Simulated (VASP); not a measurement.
Set up this calculation in VASP 6.6.1, as the native input.

- Task: single point
- Functional: r2SCAN
- Potentials or basis: VASP PAW PBE potentials, release 64 (Ir, O)
- Cutoff: 660 eV
- k mesh: 5 × 5 × 6
- Occupations: fermi-dirac, width 0.03 eV
- Spin: collinear spin
- Starting moments: [1.0, 1.0, 0.0, 0.0, 0.0, 0.0] μB
- Dipole correction: no
- Further INCAR settings: ALGO = Normal; EDIFF = 1e-06; NBANDS = 34

Crystal: IrO2.

```
Ir O
1.0
     4.50510    0.00000    0.00000
     0.00000    4.50510    0.00000
     0.00000    0.00000    3.15860
Ir O
2 4
Direct
  0.00000 0.00000 0.00000
  0.50000 0.50000 0.50000
  0.30770 0.30770 0.00000
  0.19230 0.80770 0.50000
  0.69230 0.69230 0.00000
  0.80770 0.19230 0.50000
```

The input as run:

POSCAR

```
IrO2
1.0
    4.5051000000      0.0000000000      0.0000000000
    0.0000000000      4.5051000000      0.0000000000
    0.0000000000      0.0000000000      3.1586000000
Ir O
2 4
Direct
    0.0000000000      0.0000000000      0.0000000000
    0.5000000000      0.5000000000      0.5000000000
    0.3077000000      0.3077000000      0.0000000000
    0.1923000000      0.8077000000      0.5000000000
    0.6923000000      0.6923000000      0.0000000000
    0.8077000000      0.1923000000      0.5000000000
```

INCAR.step1

```
ALGO = Normal ; EDIFF = 1E-5
ENCUT = 660 ; GGA = PE
GGA_COMPAT = F ; ISMEAR = -1
ISPIN = 2 ; LASPH = T
LCHARG = F ; LMAXMIX = 4
LREAL = F ; LWAVE = T
MAGMOM = 1 1 0 0 0 0 ; NBANDS = 34
NELM = 200 ; PREC = Accurate
SIGMA = 0.03
```

INCAR.step2

```
ALGO = Normal ; EDIFF = 1E-6
ENCUT = 660 ; GGA_COMPAT = F
ISIF = 2 ; ISMEAR = -1
ISPIN = 2 ; ISTART = 1
LASPH = T ; LCHARG = F
LMAXMIX = 4 ; LMIXTAU = T
LORBIT = 11 ; LREAL = F
LWAVE = F ; MAGMOM = 1 1 0 0 0 0
METAGGA = R2SCAN ; NBANDS = 34
NELM = 200 ; PREC = Accurate
SIGMA = 0.03
```

KPOINTS

```
k-points
0
Gamma
  5 5 6
```

Potentials or basis: VASP PAW PBE potentials, release 64 (Ir, O).

Command:

```bash
$ cat potpaw_PBE.64/Ir/POTCAR potpaw_PBE.64/O/POTCAR > POTCAR
$ cp INCAR.step1 INCAR
$ mpirun -np 1 vasp_std > vasp.out
$ cp INCAR.step2 INCAR
$ mpirun -np 1 vasp_std > vasp.out
```

Results of the run:

```json
{"Pressure": "2.1 GPa", "Largest force": "0.086 eV/Å", "Band gap on the k mesh": "zero (filled and empty bands overlap)", "Net moment": "0.00 μB per cell", "Valence electrons inside the program's atomic spheres": "Ir 8.28; O 5.04"}
```

Caveat: the PAW data sets were made with another functional, which shifts forces and pressure a little; spin-orbit coupling is left out, which moves the levels of the heavy elements.

It took 16 min on 1 thread of Oxide Virtual Turin-like Processor, with other jobs on the host, peak memory 0.29 GiB.
